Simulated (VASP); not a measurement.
Write the native input for VASP 6.6.1 that does the following.

| Quantity | Value |
| --- | --- |
| Task | relaxation of cell and atoms |
| Functional | PBE |
| Potentials or basis | VASP PAW PBE potentials, release 64 (Cd, I) |
| Cutoff | 600 eV |
| k mesh | 6 × 6 × 6 |
| Occupations | gaussian, width 0.1 eV |
| Spin | no spin polarisation |
| Dipole correction | no |
| Further INCAR settings | ALGO = Normal; EDIFF = 1e-07; IBRION = 2; EDIFFG = -0.01; NSW = 100; ISIF = 3 |

The structure of Cd2I3 lies in POSCAR:

```
Cd2I3
1.0
    6.2515213070      0.0000000000      0.0000000000
    0.0000000000      6.2515213070      0.0000000000
    0.0000000000      0.0000000000      5.8420286752
Cd I
2 3
Direct
    0.0000000000      0.5000000000      0.0000000000
    0.5000000000      0.0000000000      0.0000000000
    0.0000000000      0.0000000000      0.5000000000
    0.5000000000      0.5000000000      0.5000000000
    0.0000000000      0.0000000000      0.0000000000
```

The cell was generated, and may not be a known phase.

One way to write it, as run:

INCAR

```
SYSTEM = Cd2I3
ALGO = Normal
EDIFF = 1E-7
EDIFFG = -0.01
ENCUT = 600
GGA = PE
IBRION = 2
ISIF = 3
ISMEAR = 0
LASPH = .TRUE.
LCHARG = .FALSE.
LREAL = .FALSE.
LWAVE = .FALSE.
NELM = 80
NSW = 100
PREC = Accurate
SIGMA = 0.1
```

KPOINTS

```
k-points
0
G
  6 6 6
  0 0 0
```

Potentials or basis: VASP PAW PBE potentials, release 64 (Cd, I).

Command:

```console
$ cat potpaw_PBE.64/Cd/POTCAR potpaw_PBE.64/I/POTCAR > POTCAR
$ mpirun -np 1 vasp_std > vasp.out
```

Results of the run:

The relaxed volume is 45.16 Å³/atom. The relaxed cell is a = 6.086 Å, b = 6.086 Å, c = 6.097 Å, α = 90.00°, β = 90.00°, γ = 90.00°, the space group after relaxing (to 0.1 Å) is P4/mmm (No. 123) and the energy gained by relaxing is 27.5 meV/atom. The ionic steps are 7 and the pressure after relaxing is 0.0 GPa. The band gap on the k mesh is zero (an odd number of electrons rules out a gap without spin polarisation).

Caveat: spin-orbit coupling is left out, which moves the levels of the heavy elements; an odd number of electrons without spin polarisation forces a metal; a magnetic or distorted state may lie lower.

Run time: 11 min on 1 thread of Intel(R) Xeon(R) 6975P-C (Granite Rapids) (shared host), peak memory 0.54 GiB.
